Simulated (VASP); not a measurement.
# BP (F-43m) in VASP: further runs, part 2 of 2

VASP 6.6.1. Earlier steps stand in the parts before.

**3. Vibrations by perturbation theory, LDA**

This run uses another cell than the first one, of 11.32 Å³/atom.

The input, INCAR:

```
SYSTEM = BP
PREC = Accurate
ENCUT = 500
EDIFF = 1E-8
ISMEAR = 0
SIGMA = 0.1
LREAL = .False.
LASPH = .True.
NELM = 120
ALGO = Normal
ISIF = 2
LWAVE = .False.
LCHARG = .False.
GGA = CA
NBANDS = 11
IBRION = 8
NSW = 1
GGA_COMPAT = .False.
```

The input, KPOINTS:

```
Automatic mesh
0
Gamma
  8 8 8
  0 0 0
```

The input, POSCAR:

```
BP
1.0
    0.0000000000      2.2453812733      2.2453812733
    2.2453812733      0.0000000000      2.2453812733
    2.2453812733      2.2453812733      0.0000000000
B P
1 1
Direct
    0.0000000000      0.0000000000      0.0000000000
    0.7500000000      0.7500000000      0.7500000000
```

Potentials or basis: VASP PAW LDA potentials, release 64 (B, P).

Launch:

```
cat potpaw_LDA.64/B/POTCAR potpaw_LDA.64/P/POTCAR > POTCAR
mpirun -np 1 vasp_std > vasp.out
```

OUTCAR:

```text
SYSTEM = BP
   PREC = Accurate
   ENCUT = 500
   EDIFF = 1E-8
   ISMEAR = 0
   LREAL = .False.
   LASPH = .True.
   NELM = 120
   ISIF = 2
   GGA = CA
   IBRION = 8
   NSW = 1

 ion  position               nearest neighbor table
   1  0.000  0.000  0.000-   2 1.94   2 1.94   2 1.94   2 1.94
   2  0.750  0.750  0.750-   1 1.94   1 1.94   1 1.94   1 1.94

  LATTYP: Found a face centered cubic cell.
 ALAT       =     4.4907625466

  Lattice vectors:

 A1 = (   0.0000000000,   2.2453812733,   2.2453812733)
 A2 = (   2.2453812733,   0.0000000000,   2.2453812733)
 A3 = (   2.2453812733,   2.2453812733,   0.0000000000)

Analysis of symmetry for initial positions (statically):
=====================================================================
 Subroutine PRICEL returns:
 Original cell was already a primitive cell.

[... 566 lines left out ...]

 INTERNAL STRAIN TENSOR  FOR ION    2  DIRECTION 1   (eV/Angst):
 -----------------------------------------------------------------------------
    -0.01155  0.00000  0.00000
     0.00000  0.00903  7.47102
     0.00000  7.47102  0.00903

 INTERNAL STRAIN TENSOR FOR ION    2 for displacements in x,y,z  (eV/Angst):
          X           Y           Z          XY          YZ          ZX
  --------------------------------------------------------------------------------
  x     0.00000     0.00000     0.00000     0.00000     7.47102     0.00000
  y     0.00000    -0.00000     0.00000     0.00000     0.00000     7.47102
  z     0.00000     0.00000     0.00000     7.47102     0.00000     0.00000

 SECOND DERIVATIVES (NOT SYMMETRIZED)
 ------------------------------------
               1X          1Y          1Z          2X          2Y          2Z
  1X   -19.780053    0.000000    0.000000   19.780053    0.000000    0.000000
  1Y     0.000000  -19.780053    0.000000    0.000000   19.780053    0.000000
  1Z     0.000000    0.000000  -19.780053    0.000000    0.000000   19.780053
  2X    19.780844    0.000000    0.000000  -19.780844    0.000000    0.000000
  2Y     0.000000   19.780844    0.000000    0.000000  -19.780844    0.000000
  2Z     0.000000    0.000000   19.780844    0.000000    0.000000  -19.780844

 Eigenvectors and eigenvalues of the dynamical matrix
 ----------------------------------------------------

   1 f  =   24.560959 THz   154.321058 2PiTHz  819.265412 cm-1   101.575920 meV
             X         Y         Z           dx          dy          dz
      0.000000  0.000000  0.000000    -0.860966    0.000000    0.000000
      3.368072  3.368072  3.368072     0.508662    0.000000    0.000000
[... 21 lines left out ...]
   6 f/i=    0.000215 THz     0.001350 2PiTHz    0.007167 cm-1     0.000889 meV
             X         Y         Z           dx          dy          dz
      0.000000  0.000000  0.000000     0.000000   -0.508662    0.000000
      3.368072  3.368072  3.368072     0.000000   -0.860966    0.000000

--------------------------------------------------------------------------------------------------------

 ELASTIC MODULI CONTR FROM IONIC RELAXATION (kBar)
 Direction    XX          YY          ZZ          XY          YZ          ZX
 --------------------------------------------------------------------------------
 XX          -0.0000     -0.0000     -0.0000     -0.0000     -0.0000      0.0000
 YY          -0.0000     -0.0000     -0.0000     -0.0000     -0.0000      0.0000
 ZZ          -0.0000     -0.0000     -0.0000     -0.0000     -0.0000      0.0000
 XY          -0.0000     -0.0000     -0.0000   -212.4725      0.0000      0.0000
 YZ          -0.0000     -0.0000     -0.0000      0.0000   -212.4725      0.0000
 ZX           0.0000      0.0000      0.0000      0.0000      0.0000   -212.4725
 --------------------------------------------------------------------------------
```

It took 23 s on 1 thread of Intel Xeon 8481C, shared host; peak memory 0.17 GiB.

Results:

| Property | Result |
| --- | --- |
| Highest phonon frequency at Γ, LO-TO splitting left out | 819 cm⁻¹ |

Phonon frequencies in cm⁻¹ (negative: imaginary):
| q point | frequencies |
| --- | --- |
| (0.000, 0.000, 0.000) | 0 0 0 819 819 819 |

**4. Vibrations by perturbation theory, LDA (11.55 Å³/atom)**

The input, INCAR:

```
  PREC = Accurate
  ENCUT = 500
  EDIFF = 1E-8
  ISMEAR = 0
  SIGMA = 0.01
  LREAL = False
  LASPH = True
  NELM = 120
  ALGO = Normal
  ISIF = 2
  LWAVE = False
  LCHARG = True
  GGA = CA
  NBANDS = 11
  IBRION = 8
  NSW = 1
  GGA_COMPAT = False
```

The input, KPOINTS:

```
regular mesh
0
Gamma
  8 8 8
```

The input, POSCAR:

```
BP
1.0
    0.0000000000      2.2602517813      2.2602517813
    2.2602517813      0.0000000000      2.2602517813
    2.2602517813      2.2602517813      0.0000000000
B P
1 1
Direct
    0.0000000000      0.0000000000      0.0000000000
    0.7500000000      0.7500000000      0.7500000000
```

Potentials or basis: VASP PAW LDA potentials, release 64 (B, P).

Launch:

```
cat potpaw_LDA.64/B/POTCAR potpaw_LDA.64/P/POTCAR > POTCAR
mpirun -np 1 vasp_std > vasp.out
```

OUTCAR:

```text
PREC = Accurate
   ENCUT = 500
   EDIFF = 1E-8
   ISMEAR = 0
   LREAL = False
   LASPH = True
   NELM = 120
   ISIF = 2
   GGA = CA
   IBRION = 8
   NSW = 1

 ion  position               nearest neighbor table
   1  0.000  0.000  0.000-   2 1.96   2 1.96   2 1.96   2 1.96
   2  0.750  0.750  0.750-   1 1.96   1 1.96   1 1.96   1 1.96

  LATTYP: Found a face centered cubic cell.
 ALAT       =     4.5205035626

  Lattice vectors:

[... 590 lines left out ...]
 ------------------------------------
               1X          1Y          1Z          2X          2Y          2Z
  1X   -19.009205    0.000000    0.000000   19.009205    0.000000    0.000000
  1Y     0.000000  -19.009205    0.000000    0.000000   19.009205    0.000000
  1Z     0.000000    0.000000  -19.009205    0.000000    0.000000   19.009205
  2X    19.008080    0.000000    0.000000  -19.008080    0.000000    0.000000
  2Y     0.000000   19.008080    0.000000    0.000000  -19.008080    0.000000
  2Z     0.000000    0.000000   19.008080    0.000000    0.000000  -19.008080

 Eigenvectors and eigenvalues of the dynamical matrix
 ----------------------------------------------------

   1 f  =   24.077312 THz   151.282213 2PiTHz  803.132681 cm-1    99.575717 meV
             X         Y         Z           dx          dy          dz
      0.000000  0.000000  0.000000     0.000000    0.860977    0.000000
      3.390378  3.390378  3.390378     0.000000   -0.508643    0.000000
[... 21 lines left out ...]
   6 f/i=    0.000312 THz     0.001960 2PiTHz    0.010407 cm-1     0.001290 meV
             X         Y         Z           dx          dy          dz
      0.000000  0.000000  0.000000    -0.437444    0.256389    0.040311
      3.390378  3.390378  3.390378    -0.740459    0.433989    0.068234

--------------------------------------------------------------------------------------------------------

 ELASTIC MODULI CONTR FROM IONIC RELAXATION (kBar)
 Direction    XX          YY          ZZ          XY          YZ          ZX
 --------------------------------------------------------------------------------
 XX          -0.0000      0.0000      0.0000      0.0000     -0.0000     -0.0000
 YY           0.0000     -0.0000      0.0000      0.0000      0.0000      0.0000
 ZZ           0.0000      0.0000     -0.0000     -0.0000      0.0000     -0.0000
 XY           0.0000      0.0000     -0.0000   -170.5936     -0.0000     -0.0000
 YZ          -0.0000      0.0000      0.0000     -0.0000   -170.5936      0.0000
 ZX          -0.0000      0.0000     -0.0000     -0.0000      0.0000   -170.5936
 --------------------------------------------------------------------------------
```

OSZICAR:

```text
N       E                     dE             d eps       ncg     rms          rms(c)
DAV:   1     0.721504338096E+01    0.72150E+01   -0.39083E+03   646   0.639E+02
DAV:   2    -0.146892800162E+02   -0.21904E+02   -0.21075E+02   875   0.109E+02
DAV:   3    -0.152430925037E+02   -0.55381E+00   -0.55265E+00   816   0.153E+01
DAV:   4    -0.152450988319E+02   -0.20063E-02   -0.20061E-02   732   0.106E+00
[... 37 lines left out ...]
RMM:   8    -0.412456232750E-01    0.30811E-06    0.26509E-08  3632   0.519E-05    0.400E-05
RMM:   9    -0.412455497440E-01    0.73531E-07    0.14235E-07  3730   0.164E-05    0.366E-06
RMM:  10    -0.412455799597E-01   -0.30216E-07   -0.50545E-08  3693   0.331E-06    0.436E-06
RMM:  11    -0.412455687036E-01    0.11256E-07   -0.13728E-08  3111   0.140E-06    0.291E-07
RMM:  12    -0.412455663906E-01    0.23129E-08   -0.42483E-10  1720   0.429E-07    0.109E-07
 Linear response finished
```

stdout:

```text
POSCAR found type information on POSCAR B P
 POSCAR found :  2 types and       2 ions
 scaLAPACK will be used
 LDA part: xc-table for (Slater(with rela. corr.)+CA(PZ))
 , standard interpolation
 POSCAR, INCAR and KPOINTS ok, starting setup
 FFT: planning ... GRIDC
 FFT: planning ... GRID_SOFT
 FFT: planning ... GRID
 WAVECAR not read
 entering main loop
 Linear response reoptimize wavefunctions to high precision
 Linear response DOF=           2
 Linear response progress:
 first order change of Fermi-energy   0.11408E-03
 force on displaced ion       1 direction 1 : -19.009  -0.000  -0.000
 Linear response progress:
 first order change of Fermi-energy   0.14279E-03
 force on displaced ion       2 direction 1 : -19.008  -0.000  -0.000
 Linear response finished
```

Wall time 42 s (1 thread of Intel Xeon 8481C, shared host); peak memory 0.17 GiB.

What came out:

| Property | Result |
| --- | --- |
| Highest phonon frequency at Γ, LO-TO splitting left out | 803 cm⁻¹ |

Phonon frequencies in cm⁻¹ (negative: imaginary):
```csv
q point,frequencies
"(0.000, 0.000, 0.000)",0 0 0 803 803 803
```

Caveat: the cell stands under pressure or tension, which shifts response properties.
